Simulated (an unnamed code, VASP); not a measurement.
One calculation of Ta3AsAu2O13, two programs

```
Ta As Au O
1.0
     6.43030   -1.94333   -0.00483
     6.43030    1.94333   -0.00483
    -2.54785    0.00000   10.68617
Ta As Au O
3 1 2 13
Cartesian
  4.5247 0.0000 3.7670
  6.0597 0.0000 7.2197
  1.7990 0.0000 10.5616
  7.9903 0.0000 0.0311
  8.3231 0.0000 3.7097
  2.3136 0.0000 6.7574
  8.6038 0.0000 1.6474
  6.3527 0.0000 3.6998
  2.3873 0.0000 4.7518
  2.1597 0.0000 8.7356
  4.8024 0.0000 5.8862
  8.0919 0.0000 6.6978
  4.1996 0.0000 1.9509
  10.3810 0.0000 3.9020
  5.2563 0.0000 8.9247
  -0.2078 0.0000 7.1659
  6.2651 0.0000 0.3242
  -0.3802 0.0000 10.5475
  7.7751 0.0000 10.4897
```

Alike in both runs: functional RPBE; k mesh 7 × 7 × 3; occupations fermi-dirac, width 0.05 eV; no spin polarisation.

|  | VASP | unnamed code |
| --- | --- | --- |
| version | VASP 6.6.1 | unnamed code |
| potentials or method | VASP PAW PBE potentials, release 64 (Ta_pv, As, Au, O) | unnamed-code PAW |
| plane-wave cutoff (eV) | 520 | 420 |
| valence electrons in the cell | 138 | 170 |
| task | single point | band structure |

VASP gave:

| Property | Result |
| --- | --- |
| gap on the k mesh at the Fermi level (eV) | none |
| pressure (GPa) | 4.3 |
| traceless stress, the component that is largest in VASP (GPa) | 0.49 |
| rms of the force components (eV/Å) | 0.080 |

Question: Which values does the unnamed code return?

Answer: gap on the k mesh at the Fermi level (eV): none; pressure (GPa): 3.6; traceless stress, the component that is largest in VASP (GPa): 0.15; rms of the force components (eV/Å): 0.033.

VASP's potentials were made for PBE, not for RPBE. Atom by atom the forces differ by 0.072 eV/Å (rms over components). A gap of «none» marks a metal or a gap that the smearing closes. VASP's potentials hold 138 valence electrons a cell and the unnamed code's 170, so a difference there can come from the potentials and not from the codes.

Spin-orbit coupling is off throughout.

Cost of the runs:

|  | VASP | unnamed code |
| --- | --- | --- |
| wall time | not given | 64 s |
| run on | 1 core | 8 threads |
| processor | AMD EPYC 7R13 | Arm Neoverse V2 |
| launch command | `mpirun -np 1 vasp_std > vasp.out` | `dft run input.yaml --threads 8 --pin off --max-ram 20480MiB --backend cpu --events-out ev --progress --plain --runs-dir out` |

Each time is that of a single run on a host shared with other jobs, which can slow it. A run may also have computed things that aren't shown. The unnamed code was a development build.
